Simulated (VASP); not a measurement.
Set up this calculation in VASP 6.6.1, as the native input.

```
Task                   : single point
Functional             : PBE
Potentials or basis    : VASP PAW PBE potentials, release 64 (H, Si, B, Cl)
Cutoff                 : 420 eV
k mesh                 : 1 × 1 × 1
Occupations            : fermi-dirac, width 0.05 eV
Spin                   : no spin polarisation
Dipole correction      : no
Further INCAR settings : LREAL = Auto; ALGO = Normal; EDIFF = 1e-06; NBANDS = 80; NELMDL = -8
```

The structure of Si20BH10Cl3 lies in POSCAR:

```
Si20BH10Cl3
1.0
    7.6791800000      0.0000000000      0.0000000000
    0.0000000000      7.6791800000      0.0000000000
    0.0000000000      0.0000000000     21.2543620000
H Si B Cl
10 20 1 3
Direct
    0.4093926695      0.0000000000      0.0470491657
    0.0906086327      0.0000000000      0.0470491657
    0.9093939718      0.0000000000      0.0470491657
    0.5906099349      0.0000000000      0.0470491657
    0.4093926695      0.5000013022      0.0470491657
    0.0906086327      0.5000013022      0.0470491657
    0.9093939718      0.5000013022      0.0470491657
    0.5906099349      0.5000013022      0.0470491657
    0.2505606067      0.4600621421      0.4032066453
    0.7526584870      0.4682010319      0.4015034655
    0.2500006511      0.0000000000      0.0877702186
    0.7500019533      0.0000000000      0.0877702186
    0.2500006511      0.5000013022      0.0877702186
    0.7500019533      0.5000013022      0.0877702186
    0.2500136733      0.2501048289      0.1455371843
    0.7500149756      0.2502480734      0.1455560040
    0.2500006511      0.7522027091      0.1559115254
    0.7500019533      0.7520985314      0.1559021155
    0.0001432445      0.2476957175      0.2061741491
    0.4999231689      0.2476826953      0.2061929688
    0.0000390667      0.7516948424      0.2207593905
    0.4999882800      0.7517078646      0.2207688003
   -0.0000781333      0.0035029782      0.2749835540
    0.5000794356      0.0034899560      0.2749976687
    0.0001041778      0.4863540118      0.2788133561
    0.4999101467      0.4864191229      0.2788792249
    0.2499876289      0.1046205454      0.3233830307
    0.7500279978      0.1043080121      0.3236653257
    0.2500266956      0.4117106254      0.3359122236
    0.7502754200      0.4112678697      0.3349853550
    0.9026614821      0.4695162765      0.5039953681
    1.0223617626      0.2771259431      0.5131934800
    1.0082326498      0.6697980774      0.5132640538
    0.6761268781      0.4621456978      0.5138427585
```

The input as run:

INCAR

```
PREC = Accurate ; ENCUT = 420
EDIFF = 1E-6 ; ISMEAR = -1
SIGMA = 0.05 ; LREAL = Auto
LASPH = True ; NELM = 120
ALGO = Normal ; ISIF = 2
LWAVE = False ; LCHARG = False
GGA = PE ; NBANDS = 80
GGA_COMPAT = False ; NELMDL = -8
```

KPOINTS

```
Automatic mesh
0
Gamma
  1 1 1
```

Potentials or basis: VASP PAW PBE potentials, release 64 (H, Si, B, Cl).

Launch:

```bash
$ cat potpaw_PBE.64/H/POTCAR potpaw_PBE.64/Si/POTCAR potpaw_PBE.64/B/POTCAR potpaw_PBE.64/Cl/POTCAR > POTCAR
$ mpirun -np 1 vasp_gam > vasp.out
```

It gave:

* Largest force: 1.411 eV/Å

Caveat: the k points lie up to 0.82 Å⁻¹ apart, too coarse for converged energies, forces and pressures; there is no dipole correction, which matters where the two faces differ.

Wall time 4.3 min on 1 thread of Intel Xeon 8481C, with other jobs on the host, peak memory 0.84 GiB.
